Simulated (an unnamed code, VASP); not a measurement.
# Two plane-wave programs on InGaSe

```
CELL_PARAMETERS angstrom
4.17395 0.00000 0.00000
0.00000 4.17395 0.00000
0.00000 0.00000 4.93633
ATOMIC_POSITIONS crystal
In 0.00000 0.00000 0.00000
Ga 0.50000 0.50000 0.00000
Se 0.50000 0.50000 0.50000
```

Alike in both runs: functional PBE; k mesh 4 × 4 × 3; occupations gaussian, width 0.15 eV; no spin polarisation.

The unnamed code relaxed the structure, and its values are those at the end. VASP's run is a single point on that final structure, the one shown.

|  | VASP | unnamed code |
| --- | --- | --- |
| version | VASP 6.6.1 | unnamed code |
| potentials or method | VASP PAW PBE potentials, release 64 (In_d, Ga_d, Se) | scalar-relativistic, plane waves, PAW |
| plane-wave cutoff (eV) | 500 | 420 |
| valence electrons in the cell | 32 | 42 |

```csv
,VASP,unnamed code,unnamed code less VASP
gap on the k mesh at the Fermi level (eV),none,none,-
pressure (GPa),-0.1,-0.1,-0.01
```

A gap of «none» marks a metal or a gap that the smearing closes. VASP's potentials hold 32 valence electrons a cell and the unnamed code's 42, so a difference there can come from the potentials and not from the codes.

The k mesh is coarse, so the values compare programs but aren't converged.

Cost of the runs:

|  | unnamed code | VASP |
| --- | --- | --- |
| wall time | 8.8 s | not given |
| run on | 1 thread | 1 core |
| processor | Intel Xeon Platinum 8375C (Ice Lake) | Intel Xeon (Emerald Rapids) |
| launch command | `dft run input.yaml --threads 1 --pin off --max-ram 2560MiB --backend cpu --events-out ev --progress --plain --runs-dir out` | `mpirun -np 1 vasp_std > vasp.out` |

Each time is that of a single run on a shared host, so it is rough. The unnamed code's time covers its whole relaxation, of 5 steps. The unnamed code was a development build.
